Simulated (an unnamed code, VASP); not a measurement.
LaN in VASP and in the unnamed code

Contents of INCAR:

```
PREC = Accurate ; ENCUT = 520
EDIFF = 1E-6 ; ISMEAR = 1
SIGMA = 0.1444 ; LREAL = False
LASPH = True ; NELM = 200
ALGO = Normal ; ISIF = 2
LWAVE = False ; LCHARG = False
GGA = PE ; NBANDS = 51
GGA_COMPAT = False ; LMAXMIX = 6
NELMDL = -8
```

File KPOINTS:

```
regular mesh
0
Gamma
  6 6 1
```

Contents of POSCAR:

```
LaN
1.0
    3.7451650000      0.0000000000      0.0000000000
   -1.8194140000      3.2468700000      0.0000000000
    0.0000000000      0.0000000000     27.0752970000
N La
5 5
Direct
    0.2744380000      0.7936000000      0.0864880000
    0.9261350000      0.1477850000      0.1919640000
    0.5506630000      0.3646100000      0.3063250000
    0.1962530000      0.6983390000      0.4125420000
    0.8547410000      0.0340110000      0.5430310000
    0.9861490000      0.0855520000      0.0290180000
    0.7318780000      0.5059980000      0.1370770000
    0.2631370000      0.7208280000      0.2485430000
    0.8287090000      0.9617680000      0.3706060000
    0.5080860000      0.3797110000      0.4695210000
```

Input for the unnamed code:

```yaml
crystal:
  lattice:
    - [3.745165, 0.0, 0.0]
    - [-1.819414, 3.24687, 0.0]
    - [0.0, 0.0, 27.075297]
  atoms:
    - { symbol: "N", position: [0.274438, 0.7936, 0.086488] }
    - { symbol: "N", position: [0.926135, 0.147785, 0.191964] }
    - { symbol: "N", position: [0.550663, 0.36461, 0.306325] }
    - { symbol: "N", position: [0.196253, 0.698339, 0.412542] }
    - { symbol: "N", position: [0.854741, 0.034011, 0.543031] }
    - { symbol: La, position: [0.986149, 0.085552, 0.029018] }
    - { symbol: La, position: [0.731878, 0.505998, 0.137077] }
    - { symbol: La, position: [0.263137, 0.720828, 0.248543] }
    - { symbol: La, position: [0.828709, 0.961768, 0.370606] }
    - { symbol: La, position: [0.508086, 0.379711, 0.469521] }
kpoints:
  mp_grid: { grid: [6, 6, 1], shift: [0.0, 0.0, 0.0] }
magnetization:
  spin_polarized: false
scf:
  occupations: { method: methfessel_paxton, width: 0.1444 }
  lower_state_search: "off"
  max_iter: 200
hamiltonian:
  pseudopotentials: { kind: paw }
  xc: pbe
basis:
  ecutwfc: 420
  fft_grid_basis: typed
output:
  forces: true
  stress: true
  eigenvalues: true
  populations: true
  elf: true
  write_potential: true
  volumetric_format: npy
  dos:
    e_range: [-12, 8]
    de: 0.05
    projected: { site_lists: { La: [La], "N": ["N"] } }
    method: { smearing: { sigma: 0.1, scheme: gaussian } }
checkpoint:
  read: saved_state
```

Alike in both runs: task single point; functional PBE; k mesh 6 × 6 × 1; occupations methfessel-paxton of order 1, width 0.1444 eV; no spin polarisation.

|  | VASP | unnamed code |
| --- | --- | --- |
| version | VASP 6.6.1 | unnamed code |
| potentials or method | VASP PAW PBE potentials, release 64 (N, La) | PAW plane waves |
| plane-wave cutoff (eV) | 520 | 420 |
| valence electrons in the cell | 80 | 80 |

|  | VASP | unnamed code | unnamed code less VASP |
| --- | --- | --- | --- |
| rms of the force components (eV/Å) | 1.458 | 1.456 | -0.0017 |

Atom by atom the forces differ by 0.004 eV/Å (rms over components). The unnamed code's warnings: xc potential rough in thin density.

Spin-orbit coupling is off throughout.
